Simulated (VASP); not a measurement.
# Cd2SnO3 (Cmmm) in VASP: relaxation of cell and atoms with PBE

Aim: the relaxation of cell and atoms of Cd2SnO3 with PBE.

Program: VASP 6.6.1. These are calculated values, not measurements. Logs are shortened: lines on timing, memory, paths and dates and some standing lists are left out, and cuts for length are marked.

## (1) The cell of the first run

Symmetry: Cmmm, No. 65, orthorhombic system. The conventional cell has a = 5.739 Å, b = 10.911 Å, c = 3.353 Å, α = 90.00°, β = 90.00°, γ = 90.00°. Cd (site symmetry 2/m) has 6 O at 2.26 to 3.08 Å and 2 Cd at 2.87 Å within 3.1 Å. Within 3.0 Å of Sn (site symmetry mmm) lie 2 O at 2.25 Å. Within 3.1 Å of O (site symmetry m2m) lie 1 Sn at 2.25 Å and 4 Cd at 2.26 Å and 2 O at 3.03 Å. Within 4.1 Å of O (site symmetry mmm) lie 4 Cd at 3.08 Å and 4 Sn at 3.32 Å and 14 O at 3.35 to 4.01 Å.

The cell was generated, and may not be a known phase.

## (2) Relaxation of cell and atoms, PBE

Contents of INCAR:

```
PREC = Accurate
ENCUT = 600
EDIFF = 1E-6
ISMEAR = 0
SIGMA = 0.1
LREAL = False
LASPH = True
NELM = 100
ALGO = Fast
ISIF = 3
LWAVE = False
LCHARG = False
GGA = PE
IBRION = 2
NSW = 100
EDIFFG = -0.01
```

Contents of KPOINTS:

```
regular mesh
0
Gamma
  8 8 12
```

Contents of POSCAR:

```
Cd2SnO3
1.0
    2.8694566565     -5.4553331272      0.0000000000
    2.8694566565      5.4553331272      0.0000000000
    0.0000000000      0.0000000000      3.3525991577
Cd Sn O
2 1 3
Direct
    0.0000000000      0.5000000000      0.5000000000
    0.5000000000      0.0000000000      0.5000000000
    0.5000000000      0.5000000000      0.0000000000
    0.2940871710      0.7059128290      0.0000000000
    0.7059128290      0.2940871710      0.0000000000
    0.0000000000      0.0000000000      0.5000000000
```

Potentials or basis: VASP PAW PBE potentials, release 64 (Cd, Sn_d, O).

Command:

```bash
$ cat potpaw_PBE.64/Cd/POTCAR potpaw_PBE.64/Sn_d/POTCAR potpaw_PBE.64/O/POTCAR > POTCAR
$ mpirun -np 1 vasp_std > vasp.out
```

OUTCAR:

```text
PREC = Accurate
   ENCUT = 600
   EDIFF = 1E-6
   ISMEAR = 0
   LREAL = False
   LASPH = True
   NELM = 100
   ISIF = 3
   GGA = PE
   IBRION = 2
   NSW = 100
   EDIFFG = -0.01

 ion  position               nearest neighbor table
   1  0.000  0.500  0.500-   4 2.26   5 2.26   4 2.26   5 2.26   2 2.87   2 2.87   3 3.51   3 3.51
                             3 3.51   3 3.51
   2  0.500  0.000  0.500-   4 2.26   5 2.26   4 2.26   5 2.26   1 2.87   1 2.87   3 3.51   3 3.51
                             3 3.51   3 3.51
   3  0.500  0.500  0.000-   4 2.25   5 2.25   1 3.51   2 3.51   1 3.51   2 3.51   2 3.51   2 3.51
                             1 3.51   1 3.51
   4  0.294  0.706  0.000-   3 2.25   2 2.26   1 2.26   1 2.26   2 2.26
   5  0.706  0.294  0.000-   3 2.25   2 2.26   1 2.26   1 2.26   2 2.26
   6  0.000  0.000  0.500-

  LATTYP: Found a base centered orthorhombic cell.
 ALAT       =     5.7389133130
 B/A-ratio  =     1.9011728631
 C/A-ratio  =     0.5841871056

  Lattice vectors:

 A1 = (   2.8694566565,  -5.4553331272,   0.0000000000)
 A2 = (   2.8694566565,   5.4553331272,   0.0000000000)
 A3 = (   0.0000000000,   0.0000000000,   3.3525991577)

Analysis of symmetry for initial positions (statically):
=====================================================================
 Subroutine PRICEL returns:
 Original cell was already a primitive cell.

 Routine SETGRP: Setting up the symmetry group for a
 base centered orthorhombic supercell.

 Subroutine GETGRP returns: Found  8 space group operations
 (whereof  8 operations were pure point group operations)
 out of a pool of  8 trial point group operations.

The static configuration has the point symmetry D_2h.

Analysis of symmetry for dynamics (positions and initial velocities):
=====================================================================
 Subroutine PRICEL returns:
 Original cell was already a primitive cell.

 Routine SETGRP: Setting up the symmetry group for a
 base centered orthorhombic supercell.

 Subroutine GETGRP returns: Found  8 space group operations
 (whereof  8 operations were pure point group operations)
 out of a pool of  8 trial point group operations.

The dynamic configuration has the point symmetry D_2h.

 Subroutine INISYM returns: Found  8 space group operations
 (whereof  8 operations are pure point group operations),
 and found     1 'primitive' translations

----------------------------------------------------------------------------------------

                                     Primitive cell

  volume of cell :     104.9621

  direct lattice vectors                    reciprocal lattice vectors
     2.869456657 -5.455333127  0.000000000     0.174249016 -0.091653431  0.000000000
     2.869456657  5.455333127  0.000000000     0.174249016  0.091653431  0.000000000
     0.000000000  0.000000000  3.352599158     0.000000000  0.000000000  0.298276040

  length of vectors
     6.163963095  6.163963095  3.352599158     0.196883395  0.196883395  0.298276040

  position of ions in fractional coordinates (direct lattice)
     0.000000000  0.500000000  0.500000000
     0.500000000  0.000000000  0.500000000
     0.500000000  0.500000000  0.000000000
     0.294087171  0.705912829  0.000000000
     0.705912829  0.294087171  0.000000000
     0.000000000  0.000000000  0.500000000

  ion indices of the primitive-cell ions
   primitive index   ion index
                 1           1
                 2           2
                 3           3
                 4           4
                 5           5
                 6           6

----------------------------------------------------------------------------------------

 KPOINTS: regular mesh

Automatic generation of k-mesh.
 Grid dimensions read from file:
 generate k-points for:    8    8   12

 Generating k-lattice:

  Cartesian coordinates                     Fractional coordinates (reciprocal lattice)
     0.021781127 -0.011456679  0.000000000     0.125000000  0.000000000  0.000000000
     0.021781127  0.011456679  0.000000000     0.000000000  0.125000000  0.000000000
     0.000000000  0.000000000  0.024856337     0.000000000  0.000000000  0.083333333

  Length of vectors
     0.024610424  0.024610424  0.024856337

  Shift w.r.t. Gamma in fractional coordinates (k-lattice)
     0.000000000  0.000000000  0.000000000

 Subroutine IBZKPT returns following result:
 ===========================================

 Found    147 irreducible k-points:

 Following reciprocal coordinates:
            Coordinates               Weight
  0.000000  0.000000  0.000000      1.000000
  0.125000 -0.000000  0.000000      4.000000
  0.250000 -0.000000  0.000000      4.000000
  0.375000 -0.000000  0.000000      4.000000
  0.500000 -0.000000  0.000000      2.000000
  0.125000  0.125000  0.000000      2.000000
[... 16 lines left out ...]
  0.125000 -0.000000  0.083333      8.000000
  0.250000 -0.000000  0.083333      8.000000
 [... further k-points ...]
   k-points           NKPTS =    147   k-points in BZ     NKDIM =    147   number of bands    NBANDS=     33
   number of dos      NEDOS =    301   number of ions     NIONS =      6
   total plane-waves  NPLWV =  70000
   dimension x,y,z NGX =    50 NGY =   50 NGZ =   28
   dimension x,y,z NGXF=   100 NGYF=  100 NGZF=   56
   ions per type =               2   1   3
   NGX,Y,Z   is equivalent  to a cutoff of  13.49, 13.49, 13.88 a.u.
   NGXF,Y,Z  is equivalent  to a cutoff of  26.97, 26.97, 27.77 a.u.
 SYSTEM =  unknown system
   PREC   = accura    normal or accurate (medium, high low for compatibility)
   ISTART =      0    job   : 0-new  1-cont  2-samecut
   ICHARG =      2    charge: 1-file 2-atom 10-const
   ISPIN  =      1    spin polarized calculation?
   LNONCOLLINEAR =      F non collinear calculations
   LSORBIT =      F    spin-orbit coupling
   LASPH  =      T    aspherical Exc in radial PAW
   ENCUT  =  600.0 eV  44.10 Ry    6.64 a.u.  12.31 12.31  6.70*2*pi/ulx,y,z
   NELM   =    100;   NELMIN=  2; NELMDL= -5     # of ELM steps
   EDIFF  = 0.1E-05   stopping-criterion for ELM
   LREAL  =      F    real-space projection
   EDIFFG = -.1E-01   stopping-criterion for IOM
   NSW    =    100    number of steps for IOM
   IBRION =      2    ionic relax: 0-MD 1-quasi-New 2-CG
   NFREE  =      1    steps in history (QN), initial steepest desc. (CG)
   ISIF   =      3    stress and relaxation
   ISYM   =      2    0-nonsym 1-usesym 2-fastsym
   POTIM  = 0.5000    time-step for ionic-motion
   TEBEG  =    0.0;   TEEND  =   0.0 temperature during run
   PSTRESS=    0.0 pullay stress
   NELECT =      56.0000    total number of electrons
   NUPDOWN=      -1.0000    fix difference up-down
   EMIN   =  10.00;   EMAX   =-10.00  energy-range for DOS
   EFERMI =   0.00;   METHOD = LEGACY
   ISMEAR =     0;   SIGMA  =   0.10  broadening in eV -4-tet -1-fermi 0-gaus
   EFERMI_NEDOS =   21; number of points for ismear=-14 and -15
   IALGO  =     68    algorithm
   IMIX   =      4    mixing-type and parameters
     AMIX     =   0.40;   BMIX     =  1.00
     AMIX_MAG =   1.60;   BMIX_MAG =  1.00
  volume/ion in A,a.u.               =      17.49       118.05
  Fermi-wavevector in a.u.,A,eV,Ry     =   1.327782  2.509143 23.987126  1.763004
  Thomas-Fermi vector in A             =   2.457068
   LORBIT       =      0    0 simple, 1 ext, 2 COOP (PROOUT), +10 PAW based schemes
   GGA     = PE    functional components
   LHFCALC =     F    Hartree Fock is set to
   AEXX    =    0.0000 exact exchange contribution
   IVDW    =     0    specifies the selected vdW correction
   LEPSILON=     F    determine dielectric tensor
   LRPA    =     F    only Hartree local field effects (RPA)
 conjugate gradient relaxation of ions
 non-spin polarized calculation
 RMM-DIIS sequential band-by-band and
 Gauss-broadening in eV      SIGMA  =   0.10
  energy-cutoff  :      600.00
  volume of cell :      104.96
 maximum number of plane-waves:      3531
 NGX is ok and might be reduce to    50

--------------------------------------- Ionic step        1  -------------------------------------------

 number of electron      56.0000002 magnetization

 Free energy of the ion-electron system (eV)
  ---------------------------------------------------
  ext. energy  EPLUGINS =         0.00000000
  ---------------------------------------------------
  free energy    TOTEN  =       -22.56394607 eV

  energy without entropy =      -22.54984225  energy(sigma->0) =      -22.55689416

------------------------ aborting loop because EDIFF is reached ----------------------------------------

  FORCE on cell =-STRESS in cart. coord.  units (eV):
  Direction    XX          YY          ZZ          XY          YZ          ZX
  --------------------------------------------------------------------------------------
  -------------------------------------------------------------------------------------
  Total        0.4221072     -0.0169126      1.0571645      0.0000000      0.0000000      0.0000000
  in kB        6.4431869     -0.2581599     16.1369182      0.0000000      0.0000000      0.0000000
  external PRESSURE =       7.4406484 kB  Pullay stress =       0.0000000 kB

 VOLUME and BASIS-vectors are now :
 -----------------------------------------------------------------------------
  energy-cutoff  :      600.00
  volume of cell :      104.96
      direct lattice vectors                 reciprocal lattice vectors
     2.869456657 -5.455333127  0.000000000     0.174249016 -0.091653431  0.000000000
     2.869456657  5.455333127  0.000000000     0.174249016  0.091653431  0.000000000
     0.000000000  0.000000000  3.352599158     0.000000000  0.000000000  0.298276040
[... 281 lines left out ...]
 POSITION                                       TOTAL-FORCE (eV/Angst)
 -----------------------------------------------------------------------------------
      1.43096      2.71163      1.69891         0.000000     -0.000000      0.000000
      1.43096     -2.71163      1.69891         0.000000      0.000000      0.000000
      2.86193      0.00000      0.00000        -0.000000      0.000000      0.000000
      2.86193      2.23420      0.00000         0.000000      0.008553     -0.000000
      2.86193     -2.23420      3.39783         0.000000     -0.008553      0.000000
      0.00000     -0.00000      1.69891         0.000000      0.000000      0.000000
 -----------------------------------------------------------------------------------
    total drift:                               -0.000000     -0.000000     -0.000000

  FREE ENERGIE OF THE ION-ELECTRON SYSTEM (eV)
  ---------------------------------------------------
  free  energy   TOTEN  =       -22.5703264249 eV

  energy  without entropy=      -22.5567076472  energy(sigma->0) =      -22.56351704

--------------------------------------- Ionic step        9  -------------------------------------------

 number of electron      55.9999994 magnetization

 Free energy of the ion-electron system (eV)
  ---------------------------------------------------
  ext. energy  EPLUGINS =         0.00000000
  ---------------------------------------------------
  free energy    TOTEN  =       -22.57042749 eV

  energy without entropy =      -22.55681224  energy(sigma->0) =      -22.56361987

 E-fermi :   2.8492     XC(G=0): -10.0826

 val. band max:        2.8249331573   @ k =  -0.3750   0.2500   0.4167
 cond. band min:       2.8733211199   @ k =   0.0000   0.0000   0.0000
 fundamental gap:      0.0483879625
 Fermi energy:         2.8492166350

 k-point     1 :       0.0000    0.0000    0.0000
  band No.  band energies     occupation
      1     -18.7930      2.00000
      2     -18.7373      2.00000
      3     -18.6585      2.00000
      4     -18.6415      2.00000
      5     -18.5801      2.00000
      6     -15.8655      2.00000
[... 853 lines left out ...]
     32       7.5909      0.00000
     33       7.8483      0.00000

 [... further k-points ...]

------------------------ aborting loop because EDIFF is reached ----------------------------------------

  FORCE on cell =-STRESS in cart. coord.  units (eV):
  Direction    XX          YY          ZZ          XY          YZ          ZX
  --------------------------------------------------------------------------------------
  -------------------------------------------------------------------------------------
  Total        0.0584448     -0.0448519     -0.0140956      0.0000000      0.0000000      0.0000000
  in kB        0.8882940     -0.6816965     -0.2142372      0.0000000      0.0000000      0.0000000
  external PRESSURE =      -0.0025466 kB  Pullay stress =       0.0000000 kB

 VOLUME and BASIS-vectors are now :
 -----------------------------------------------------------------------------
  energy-cutoff  :      600.00
  volume of cell :      105.41
      direct lattice vectors                 reciprocal lattice vectors
     2.862902809 -5.418025394  0.000000000     0.174647913 -0.092284543  0.000000000
     2.862902809  5.418025394  0.000000000     0.174647913  0.092284543  0.000000000
     0.000000000  0.000000000  3.397992326     0.000000000  0.000000000  0.294291424

 POSITION                                       TOTAL-FORCE (eV/Angst)
 -----------------------------------------------------------------------------------
      1.43145      2.70901      1.69900         0.000000     -0.000000     -0.000000
      4.29435      2.70901      1.69900        -0.000000     -0.000000     -0.000000
      2.86290      0.00000      0.00000         0.000000     -0.000000     -0.000000
      2.86290      2.23365      0.00000         0.000000      0.006874      0.000000
      2.86290     -2.23365      0.00000         0.000000     -0.006874     -0.000000
      2.86290      5.41803      1.69900         0.000000     -0.000000     -0.000000
 -----------------------------------------------------------------------------------
    total drift:                               -0.000000     -0.000000     -0.000000

  FREE ENERGIE OF THE ION-ELECTRON SYSTEM (eV)
  ---------------------------------------------------
  free  energy   TOTEN  =       -22.5704274913 eV

  energy  without entropy=      -22.5568122388  energy(sigma->0) =      -22.56361987

 reached required accuracy - stopping structural energy minimisation
```

It took 75 min on 1 thread of Oxide Virtual Turin-like, shared host; peak memory 0.66 GiB.

What came out:

```yaml
Free_energy: -22.5704 eV
Relaxed_volume: 17.57 Å³/atom
Relaxed_cell: a = 6.128 Å, b = 6.128 Å, c = 3.398 Å, α = 90.00°, β = 90.00°, γ = 124.30°
Space_group_after_relaxing_to_0.1_Å: Cmmm (No. 65)
Energy_gained_by_relaxing: 1.1 meV/atom
Ionic_steps: 9
Pressure_after_relaxing: 0.0 GPa
Largest_force_after_relaxing: 0.007 eV/Å
Band_gap_on_the_k_mesh: zero (bands 28 and 29 overlap by 0.43 eV)
```

Forces on the atoms (eV/Å):
```
Cd   0.000  0.000  0.000
Cd   0.000  0.000  0.000
Sn   0.000  0.000  0.000
O    0.000  0.007  0.000
O    0.000 -0.007  0.000
O    0.000  0.000  0.000
```

The path:
```
step  energy change (eV)  largest force (eV/Å)  pressure (GPa)  volume (Å³)
   1              0.0000                0.0622            0.74       104.96
   2             -0.0046                0.0036           -0.34       106.20
   3             -0.0047                0.0104           -0.21       106.05
   4             -0.0056                0.0125           -0.14       105.82
   5             -0.0060                0.0562            0.08       105.40
   6             -0.0061                0.0469            0.03       105.49
   7             -0.0063                0.0278            0.01       105.48
   8             -0.0064                0.0086           -0.02       105.47
   9             -0.0065                0.0069            0.00       105.41
```

Final structure:
```xyz
6
Lattice="2.8629 -5.4180 0.0000 2.8629 5.4180 0.0000 0.0000 0.0000 3.3980" Properties=species:S:1:pos:R:3 pbc="T T T"
Cd    1.4315    2.7090    1.6990
Cd    4.2944    2.7090    1.6990
Sn    2.8629    0.0000    0.0000
O     2.8629    2.2336    0.0000
O     2.8629   -2.2336    0.0000
O     2.8629    5.4180    1.6990
```

Caveat: semilocal functionals underestimate gaps, and a narrow one can read as zero; spin-orbit coupling is left out, which moves the levels of the heavy elements.

The gap in the log of VASP goes by the Fermi energy; the results here count the filled bands.